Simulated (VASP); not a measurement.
Mg4S3, 7 atoms in the cell. Symmetry: Pm, No. 6, monoclinic system. The conventional cell has a = 6.432 Å, b = 4.035 Å, c = 6.988 Å, α = 90.00°, β = 90.00°, γ = 90.00°. Mg (site symmetry m) has 3 S at 2.32 to 2.45 Å within 3.1 Å. Mg (site symmetry m) has 2 S at 2.45 to 2.52 Å within 3.2 Å. Within 3.2 Å of Mg (site symmetry m) lie 4 S at 2.45 to 2.70 Å. Mg (site symmetry m) has 3 S at 2.45 to 2.47 Å within 3.2 Å. S (site symmetry m) has 4 Mg at 2.32 to 2.70 Å and 1 S at 3.14 Å within 3.2 Å. S (site symmetry m) has 4 Mg at 2.45 to 2.47 Å within 3.2 Å. S (site symmetry m) has 4 Mg at 2.45 to 2.47 Å and 1 S at 3.14 Å within 3.2 Å. 

- Program: VASP 6.6.1
- Task: single point
- Functional: LDA
- Potentials or basis: VASP PAW LDA potentials, release 64 (Mg, S)
- Cutoff: 520 eV
- k mesh: 3 × 3 × 2
- Occupations: gaussian, width 0.1 eV
- Spin: no spin polarisation
- Dipole correction: no
- Further INCAR settings: ALGO = Normal; EDIFF = 1e-06; NBANDS = 22

Potentials or basis: VASP PAW LDA potentials, release 64 (Mg, S).

The run is started by

```bash
$ cat potpaw_LDA.64/Mg/POTCAR potpaw_LDA.64/S/POTCAR > POTCAR
$ mpirun -np 1 vasp_std > vasp.out
```

Hardware: 1 thread of Intel Xeon 8481C (shared host).

Problem. Estimate the wall time of this run.

Solution. Run time: 64 s on 1 thread of Intel Xeon 8481C, on a shared host, peak memory 0.23 GiB. Counts: scf iterations 13, k points 10.
